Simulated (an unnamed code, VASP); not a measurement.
## One calculation of BeTe, two programs

```
Be Te
1.0
     4.05375    0.00000    0.00000
     0.00000    5.73287    0.00000
     0.00000    0.00000    3.94791
Be Te
2 2
Direct
  0.00000 0.00000 0.00000
  0.50000 0.50000 0.50000
  0.00000 0.25000 0.50000
  0.50000 0.75000 0.00000
```

Alike in both runs: task single point; functional PBE; k mesh 4 × 4 × 4; occupations gaussian, width 0.1 eV; no spin polarisation.

```csv
,VASP,unnamed code
version,VASP 6.6.1,unnamed code
potentials or method,"VASP PAW PBE potentials, release 64 (Be, Te), cutoff 600 eV","scalar-relativistic, plane waves, PAW"
valence electrons in the cell,16,36
```

|  | VASP | unnamed code | unnamed code less VASP |
| --- | --- | --- | --- |
| gap on the k mesh at the Fermi level (eV) | 1.93 | 1.94 | +0.013 |
| least direct gap on the mesh (eV) | 1.99 | 2.00 | +0.013 |
| pressure (GPa) | -0.2 | -0.3 | -0.13 |
| traceless stress, the component that is largest in VASP (GPa) | 2.08 | 2.06 | -0.013 |
| rms of the force components (eV/Å) | 0.058 | 0.056 | -0.0021 |

Atom by atom the forces differ by 0.002 eV/Å (rms over components). With one functional, cell and mesh, what is left measures potentials, basis and numerics. VASP's potentials hold 16 valence electrons a cell and the unnamed code's 36, so a difference there can come from the potentials and not from the codes.

Spin-orbit coupling is off throughout.

How long it took:

- unnamed code: 3.5 s of wall time on 4 threads of an Intel Xeon at 2.5 GHz (Skylake/Cascade Lake), started by `dft run input.yaml --threads 4 --pin off --max-ram 10240MiB --backend cpu --events-out ev --progress --plain --runs-dir out`.

Each time is that of a single run on a shared host, so it is rough. A time includes anything else that the run computed. The unnamed code was a development build.
